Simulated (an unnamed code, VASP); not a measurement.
One calculation of RbCl, two programs

```
CELL_PARAMETERS angstrom
0.00000 3.30871 3.30871
3.30871 0.00000 3.30871
3.30871 3.30871 0.00000
ATOMIC_POSITIONS crystal
Rb 0.00000 0.00000 0.00000
Cl 0.50000 0.50000 0.50000
```

Alike in both runs: task electric field gradients; functional PBEsol; k mesh 8 × 8 × 8; occupations fermi-dirac, width 0.02 eV; no spin polarisation.

```csv
,VASP,unnamed code
version,VASP 6.6.1,unnamed code
potentials or method,"VASP PAW PBE potentials, release 64 (Rb_sv, Cl)","PAW with the unnamed code's default frozen-core files, scalar-relativistic"
plane-wave cutoff (eV),400,420
valence electrons in the cell,16,16
```

|  | VASP | unnamed code | unnamed code less VASP |
| --- | --- | --- | --- |
| gap on the k mesh at the Fermi level (eV) | 4.80 | 4.80 | +0.003 |
| pressure (GPa) | -0.5 | -0.5 | -0.02 |

VASP's potentials were made for PBE, not for PBEsol.

How long it took:

|  | VASP | unnamed code |
| --- | --- | --- |
| wall time | not given | 10 s |
| run on | 1 core | 1 thread |
| processor | Intel Xeon 8259CL | Intel Xeon Platinum 8581C (Emerald Rapids) |
| launch command | `mpirun -np 1 vasp_std > vasp.out` | `dft run input.yaml --threads 1 --pin off --max-ram 2048MiB --backend cpu --events-out ev --progress --plain --runs-dir out` |

Each time is that of a single run on a shared host, so it is rough. A time includes anything else that the run computed. The unnamed code was a development build.
